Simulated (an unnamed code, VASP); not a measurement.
Au in VASP and in the unnamed code

```
CELL_PARAMETERS angstrom
-1.65727 1.68213 1.65727
1.65727 -1.68213 1.65727
1.65727 1.68213 -1.65727
ATOMIC_POSITIONS crystal
Au 0.00000 0.00000 0.00000
```

Change from the starting cell: strain +0.0150 x Voigt [0, 1, 0, 0, 0, 0], atoms carried along.

Alike in both runs: task single point; functional PBEsol; k mesh 20 × 20 × 20; occupations gaussian, width 0.15 eV; no spin polarisation.

```csv
,VASP,unnamed code
version,VASP 6.6.1,unnamed code
potentials or method,"VASP PAW PBE potentials, release 64 (Au)","scalar-relativistic, plane waves, PAW"
plane-wave cutoff (eV),520,420
valence electrons in the cell,11,19
```

```tsv
	VASP	unnamed code	unnamed code less VASP
gap on the k mesh at the Fermi level (eV)	none	none	-
pressure (GPa)	-11.2	-11.1	+0.18
```

VASP's potentials were made for PBE, not for PBEsol. A gap of «none» marks a metal or a gap that the smearing closes. With one functional, cell and mesh, what is left measures potentials, basis and numerics. VASP's potentials hold 11 valence electrons a cell and the unnamed code's 19, so a difference there can come from the potentials and not from the codes.

Spin-orbit coupling is off throughout.

Cost of the runs:

|  | VASP | unnamed code |
| --- | --- | --- |
| wall time | not given | 13 s |
| run on | 1 core | 1 thread |
| processor | Intel Xeon 6975P-C (Granite Rapids) | Intel Xeon at 2.5 GHz (Skylake/Cascade Lake) |
| launch command | `mpirun -np 1 vasp_std > vasp.out` | `dft run input.yaml --threads 1 --pin off --max-ram 2560MiB --backend cpu --events-out ev --progress --plain --runs-dir out` |

Each run was timed once on a shared host, so it is rough. A run may also have computed things that aren't shown. The unnamed code was a development build.
